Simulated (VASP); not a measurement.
Write the native input for VASP 6.6.1 that does the following.

```yaml
Task: single point
Functional: PBE
Potentials_or_basis: VASP PAW PBE potentials, release 64 (Rh_pv)
Cutoff: 500 eV
k_mesh: 8 × 8 × 8
Occupations: gaussian, width 0.1 eV
Spin: no spin polarisation
Dipole_correction: no
Further_INCAR_settings: ALGO = Normal; EDIFF = 1e-06; NBANDS = 14
```

The structure of Rh lies in POSCAR:

```
Rh
1.0
    0.0000000000      1.9168328427      1.9168328427
    1.9168328427      0.0000000000      1.9168328427
    1.9168328427      1.9168328427      0.0000000000
Rh
1
Direct
    0.0000000000      0.0000000000      0.0000000000
```

The input as run:

INCAR

```
SYSTEM = Rh
PREC = Accurate
ENCUT = 500
EDIFF = 1E-6
ISMEAR = 0
SIGMA = 0.1
LREAL = .FALSE.
LASPH = .TRUE.
NELM = 120
ALGO = Normal
ISIF = 2
LWAVE = .FALSE.
LCHARG = .FALSE.
GGA = PE
NBANDS = 14
GGA_COMPAT = .FALSE.
```

KPOINTS

```
regular mesh
0
G
  8 8 8
  0 0 0
```

Potentials or basis: VASP PAW PBE potentials, release 64 (Rh_pv).

The run is started by

```bash
$ cat potpaw_PBE.64/Rh_pv/POTCAR > POTCAR
$ mpirun -np 1 vasp_std > vasp.out
```

It gave:

```
Pressure               : 0.2 GPa
Band gap on the k mesh : zero (an odd number of electrons rules out a gap without spin polarisation)
```

It used 5.5 s of CPU time on 1 thread of Intel Xeon 8481C, on a shared host.
